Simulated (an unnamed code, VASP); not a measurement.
One calculation of Al2Au, two programs

Contents of POSCAR:

```
Al2Au
1.0
    0.0000000000      3.0000000000      3.0000000000
    3.0000000000      0.0000000000      3.0000000000
    3.0000000000      3.0000000000      0.0000000000
Au Al
1 2
Direct
    0.0000000000      0.0000000000      0.0000000000
    0.7500000000      0.7500000000      0.7500000000
    0.2500000000      0.2500000000      0.2500000000
```

Contents of INCAR.step1:

```
PREC = Accurate ; ENCUT = 520
EDIFF = 1E-5 ; ISMEAR = -1
SIGMA = 0.05 ; LREAL = F
LASPH = T ; NELM = 100
ALGO = Normal ; ISIF = 2
LWAVE = T ; LCHARG = F
GGA = PE ; NBANDS = 16
```

INCAR.step2

```
PREC = Accurate ; ENCUT = 520
EDIFF = 1E-6 ; ISMEAR = -1
SIGMA = 0.05 ; LREAL = F
LASPH = T ; NELM = 100
ALGO = Normal ; ISIF = 2
LWAVE = F ; LCHARG = F
GGA = PS ; LHFCALC = T
AEXX = 0.25 ; PRECFOCK = Normal
ISTART = 1 ; NBANDS = 16
```

File KPOINTS:

```
Automatic mesh
0
Gamma
  4 4 4
```

File input.yaml:

```yaml
crystal:
  lattice:
    - [0.0, 3.0, 3.0]
    - [3.0, 0.0, 3.0]
    - [3.0, 3.0, 0.0]
  atoms:
    - { symbol: Au, position: [0.0, 0.0, 0.0] }
    - { symbol: Al, position: [0.75, 0.75, 0.75] }
    - { symbol: Al, position: [0.25, 0.25, 0.25] }
hamiltonian:
  xc: { exchange: pbesol, correlation: pbesol, exx: { coeff: 0.25 } }
  pseudopotentials: { kind: paw }
kpoints:
  mp_grid: { grid: [4, 4, 4] }
scf:
  occupations: { method: fermi_dirac, width: 0.05 }
output:
  forces: true
  stress: true
  eigenvalues: true
```

Alike in both runs: task single point; functional PBEsol-based global hybrid with a share of 0.25 of exact exchange; k mesh 4 × 4 × 4; occupations fermi-dirac, width 0.05 eV; no spin polarisation.

```csv
,VASP,unnamed code
version,VASP 6.6.1,unnamed code
potentials or method,"VASP PAW PBE potentials, release 64 (Au, Al)",unnamed-code PAW
plane-wave cutoff (eV),520,420
valence electrons in the cell,17,25
```

|  | VASP | unnamed code | unnamed code less VASP |
| --- | --- | --- | --- |
| gap on the k mesh at the Fermi level (eV) | none | none | - |
| pressure (GPa) | -2.4 | -2.2 | +0.21 |

VASP's potentials were made for PBE, not for PBEsol-based global hybrid. A gap of «none» marks a metal or a gap that the smearing closes. VASP's potentials hold 17 valence electrons a cell and the unnamed code's 25, so a difference there can come from the potentials and not from the codes.

The k mesh is coarse, so the values compare programs but aren't converged. Neither program's run includes spin-orbit coupling.

Run times:

- unnamed code: 6.6 s of wall time on 1 NVIDIA H100 GPU, with 2 threads of an AMD EPYC 7R13 (Zen 3).

Each time is that of a single run on a host shared with other jobs, which can slow it. A run may also have computed things that aren't shown. The unnamed code was a development build.
